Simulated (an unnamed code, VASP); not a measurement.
Two plane-wave programs on AlAs

The input INCAR:

```
SYSTEM = AlAs
ALGO = Normal ; EDIFF = 1E-6
ENCUT = 500 ; GGA_COMPAT = .False.
ISIF = 2 ; ISMEAR = 0
LASPH = .True. ; LCHARG = .False.
LREAL = .False. ; LWAVE = .False.
NBANDS = 11 ; NELM = 120
PREC = Accurate ; SIGMA = 0.05
```

KPOINTS

```
k-points
0
Gamma
  8 8 8
  0 0 0
```

POSCAR

```
AlAs
1.0
    0.0000000000      2.7910768855      2.7910768855
    2.7910768855      0.0000000000      2.7910768855
    2.7910768855      2.7910768855      0.0000000000
Al As
1 1
Direct
    0.0049210558     -0.0049210558     -0.0049210558
    0.7482277786      0.7517722214      0.7517722214
```

Input for the unnamed code:

```yaml
crystal:
  lattice:
    - [0.0, 2.7910768855, 2.7910768855]
    - [2.7910768855, 0.0, 2.7910768855]
    - [2.7910768855, 2.7910768855, 0.0]
  atoms:
    - { symbol: Al, position: [0.0049210558, -0.0049210558, -0.0049210558] }
    - { symbol: As, position: [0.7482277786, 0.7517722214, 0.7517722214] }
basis:
  ecutwfc: 420
kpoints:
  mp_grid: { grid: [8, 8, 8] }
hamiltonian:
  xc: lda
  pseudopotentials: { kind: paw, paw: { folder: soft_1 } }
scf:
  occupations: { method: gaussian, width: 0.05 }
output:
  forces: true
  stress: true
  eigenvalues: true
```

Change from the starting cell: mode 4 frozen in at -0.028 Å, equal normal strain along x, y and z -0.0083.

Alike in both runs: task single point; functional LDA; k mesh 8 × 8 × 8; occupations gaussian, width 0.05 eV; no spin polarisation.

```csv
,VASP,unnamed code
version,VASP 6.6.1,unnamed code
potentials or method,"VASP PAW LDA potentials, release 64 (Al, As), cutoff 500 eV","scalar-relativistic, plane waves, PAW"
valence electrons in the cell,8,18
```

```csv
,VASP,unnamed code,unnamed code less VASP
gap on the k mesh at the Fermi level (eV),1.16,1.17,+0.016
least direct gap on the mesh (eV),2.12,2.08,-0.035
pressure (GPa),2.4,2.0,-0.40
"traceless stress, the component that is largest in VASP (GPa)",1.28,1.24,-0.037
rms of the force components (eV/Å),0.217,0.214,-0.0031
```

The unnamed code warns that its potentials were made for another functional, while VASP's fit it. LDA's correlation is that of Perdew and Zunger in VASP and of Perdew and Wang (1992) in the unnamed code. Atom by atom the forces differ by 0.003 eV/Å (rms over components). VASP's potentials hold 8 valence electrons a cell and the unnamed code's 18, so a difference there can come from the potentials and not from the codes.

Run times:

- unnamed code: 11 s of wall time on 1 thread of an Arm Neoverse N1, started by `dft run input.yaml --threads 1 --pin off --max-ram 2048MiB --backend cpu --events-out ev --progress --plain --runs-dir out`.

Each run was timed once on a host shared with other jobs, which can slow it. A time includes anything else that the run computed. The unnamed code was a development build.
